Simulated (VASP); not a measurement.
Write the native input for VASP 6.6.1 that does the following.

* Task: single point
* Functional: PBE
* Potentials or basis: VASP PAW PBE potentials, release 64 (Ag, I)
* Cutoff: 500 eV
* k mesh: 8 × 8 × 8
* Occupations: gaussian, width 0.01 eV
* Spin: non-collinear spin, zero start, spin-orbit coupling
* Starting moments: [[0.0, 0.0, 0.0], [0.0, 0.0, 0.0]] μB
* Dipole correction: no
* Further INCAR settings: ALGO = Normal; EDIFF = 1e-06; NBANDS = 30

The structure of AgI lies in POSCAR:

```
AgI
1.0
   -2.3243249430      2.3243249430      3.2907521190
    2.3243249430     -2.3243249430      3.2907521190
    2.3243249430      2.3243249430     -3.2907521190
Ag I
1 1
Direct
    0.2500000000      0.7500000000      0.5000000000
    0.0000000000      0.0000000000      0.0000000000
```

The input as run:

INCAR

```
  PREC = Accurate
  ENCUT = 500
  EDIFF = 1E-6
  ISMEAR = 0
  SIGMA = 0.01
  LREAL = False
  LASPH = True
  NELM = 200
  ALGO = Normal
  ISIF = 2
  LWAVE = False
  LCHARG = False
  MAGMOM = 0 0 0 0 0 0
  LORBIT = 11
  LSORBIT = True
  GGA_COMPAT = False
  LORBMOM = True
  LMAXMIX = 4
  GGA = PE
  NBANDS = 30
```

KPOINTS

```
Automatic mesh
0
Gamma
  8 8 8
```

Potentials or basis: VASP PAW PBE potentials, release 64 (Ag, I).

Launch:

```sh
$ cat potpaw_PBE.64/Ag/POTCAR potpaw_PBE.64/I/POTCAR > POTCAR
$ mpirun -np 1 vasp_ncl > vasp.out
```

It gave:

The pressure is 0.6 GPa, the net moment is 0.00 μB per cell and the valence electrons inside the program's atomic spheres are Ag 9.80; I 4.28.

Run time: 9.8 min on 1 thread of Oxide Virtual Turin-like Processor, with other jobs on the host, peak memory 0.51 GiB.
